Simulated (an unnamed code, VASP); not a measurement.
**SrB2: VASP beside the unnamed code**

```
CELL_PARAMETERS angstrom
5.06878 0.00000 0.00000
-2.53439 4.38969 0.00000
0.00000 0.00000 3.10398
ATOMIC_POSITIONS crystal
Sr 0.00000 0.00000 0.00000
B 0.66667 0.33333 0.66667
B 0.33333 0.66667 0.33333
```

Alike in both runs: task relaxation of cell and atoms; functional PBE; k mesh 6 × 6 × 6; occupations gaussian, width 0.1 eV; no spin polarisation.

|  | VASP | unnamed code |
| --- | --- | --- |
| version | VASP 6.6.1 | unnamed code |
| potentials or method | VASP PAW PBE potentials, release 64 (Sr_sv, B), cutoff 600 eV | scalar-relativistic, plane waves, PAW |
| valence electrons in the cell | 16 | 16 |

|  | VASP | unnamed code | unnamed code less VASP |
| --- | --- | --- | --- |
| gap on the k mesh at the Fermi level, each at its own relaxed structure (eV) | none | none | - |
| relaxed volume (Å³/atom) | 13.94 | 13.90 | -0.045 |
| relaxed length of the cell vector where the two differ most in proportion (Å) | 3.311 | 3.306 | -0.0047 |

A gap of «none» marks a metal or a gap that the smearing closes.

Noted on VASP's run: the volume moved by over 15 %.

How long it took:

- unnamed code: 33 s of wall time on 1 thread of an Arm Neoverse V1, started by `dft run input.yaml --threads 1 --pin off --max-ram 2048MiB --backend cpu --events-out ev --progress --plain --runs-dir out`.

Each time is that of a single run on a host shared with other jobs, which can slow it. The unnamed code's time covers its whole relaxation, of 17 steps. The unnamed code was a development build.
